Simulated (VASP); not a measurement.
GaPt3:

```
CELL_PARAMETERS angstrom
3.90988 0.00000 0.00000
0.00000 3.90988 0.00000
0.00000 0.00000 3.90988
ATOMIC_POSITIONS crystal
Ga 0.00000 0.00000 0.00000
Pt 0.00000 0.50000 0.50000
Pt 0.50000 0.50000 0.00000
Pt 0.50000 0.00000 0.50000
```

```yaml
Program: VASP 6.6.1
Task: relaxation of cell and atoms
Functional: LDA
Potentials_or_basis: VASP PAW LDA potentials, release 64 (Ga_d, Pt)
Cutoff: 500 eV
k_mesh: 9 × 9 × 9
Occupations: fermi-dirac, width 0.05 eV
Spin: no spin polarisation
```

At the start: pressure -7.9 GPa; volume 14.94 Å³/atom.

Problem. How do energy, volume and symmetry change on relaxing?

Solution. Over 4 steps the energy falls by 12.0 meV/atom and the volume is 14.47 Å³/atom (-3.2 %); space group Pm-3m (No. 221, to 0.1 Å) before and after.

Step by step:
```tsv
step	energy change (eV)	largest force (eV/Å)	pressure (GPa)	volume (Å³)
1	0.0000	0.0000	-7.85	59.77
2	0.2483	0.0000	24.43	53.66
3	-0.0481	0.0000	-0.23	57.92
4	-0.0482	0.0000	-0.02	57.87
```

Final structure:
```
Ga Pt
1.0
     3.86808    0.00000    0.00000
     0.00000    3.86808    0.00000
     0.00000    0.00000    3.86808
Ga Pt
1 3
Direct
  0.00000 0.00000 0.00000
  0.00000 0.50000 0.50000
  0.50000 0.50000 0.00000
  0.50000 0.00000 0.50000
```

Caveat: spin-orbit coupling is left out, which moves the levels of the heavy elements.

Timing: the LDA cell relaxation behind this (4 atoms in its input) took 2 min of wall time on one MPI rank of Intel Xeon (Emerald Rapids). Command: `mpirun -np 1 vasp_std > vasp.out`. The host was shared with other jobs.
